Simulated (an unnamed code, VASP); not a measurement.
# BaTiO3: VASP beside the unnamed code

Contents of INCAR:

```
ALGO     = Normal         # electronic algorithm
EDIFF    = 1E-6           # SCF threshold, eV
ENCUT    = 1340           # plane-wave cutoff, eV
GGA      = PE             # functional
GGA_COMPAT= F            
ISIF     = 2              # what is computed and relaxed
ISMEAR   = 0              # smearing method
LASPH    = T              # aspherical terms in the spheres
LCHARG   = F              # write CHGCAR
LREAL    = F              # projectors in reciprocal space
LWAVE    = F              # write WAVECAR
NBANDS   = 28             # bands
NELM     = 120            # most SCF steps
PREC     = Accurate       # precision mode
SIGMA    = 0.05           # smearing width, eV
```

File KPOINTS:

```
k-points
0
Gamma
  8 8 8
```

Contents of POSCAR:

```
BaTiO3
1.0
    3.8584625870      0.0000000000      0.0000000000
    0.0000000000      3.8584625870      0.0000000000
    0.0000000000      0.0000000000      3.8585100676
Ba Ti O
1 1 3
Direct
    0.0000000000      0.0000000000      0.0000000000
    0.5000000000      0.5000000000      0.5000000000
    0.5000000000      0.5000000000      0.0000000000
    0.5000000000      0.0000000000      0.5000000000
    0.0000000000      0.5000000000      0.5000000000
```

Input for the unnamed code:

```yaml
crystal:
  lattice:
    - [3.858462587, 0.0, 0.0]
    - [0.0, 3.858462587, 0.0]
    - [0.0, 0.0, 3.8585100676]
  atoms:
    - { symbol: Ba, position: [0.0, 0.0, 0.0] }
    - { symbol: Ti, position: [0.5, 0.5, 0.5] }
    - { symbol: O, position: [0.5, 0.5, 0.0] }
    - { symbol: O, position: [0.5, 0.0, 0.5] }
    - { symbol: O, position: [0.0, 0.5, 0.5] }
basis:
  ecutwfc: 420
kpoints:
  mp_grid: { grid: [8, 8, 8] }
hamiltonian:
  xc: pbe
scf:
  occupations: { method: gaussian, width: 0.05 }
output:
  forces: true
  stress: true
  eigenvalues: true
```

Change from the starting cell: strain -0.040 along x and y, -0.040 along z, atoms carried along.

Alike in both runs: task single point; functional PBE; k mesh 8 × 8 × 8; occupations gaussian, width 0.05 eV; no spin polarisation.

```csv
,VASP,unnamed code
version,VASP 6.6.1,unnamed code
potentials or method,"VASP PAW PBE potentials, release 64 (Ba_sv, Ti_sv, O_h)","scalar-relativistic, plane waves, PAW"
plane-wave cutoff (eV),1340,420
valence electrons in the cell,40,40
```

|  | VASP | unnamed code | unnamed code less VASP |
| --- | --- | --- | --- |
| gap on the k mesh at the Fermi level (eV) | 1.96 | 2.01 | +0.046 |
| least direct gap on the mesh (eV) | 1.98 | 2.01 | +0.028 |
| pressure (GPa) | 28.7 | 26.3 | -2.42 |

With one functional, cell and mesh, what is left measures potentials, basis and numerics. The unnamed code's warnings: near symmetry operations not taken.

Spin-orbit coupling is off throughout.

How long it took:

- unnamed code: 3.4 s of wall time on 2 threads of an Intel Xeon Platinum 8259CL (Skylake/Cascade Lake), started by `dft run input.yaml --threads 2 --pin off --max-ram 5120MiB --backend cpu --events-out ev --progress --plain --runs-dir out`.

Each time is that of a single run on a shared host, so it is rough. A run may also have computed things that aren't shown. The unnamed code was a development build. These times show the scale of the cost.
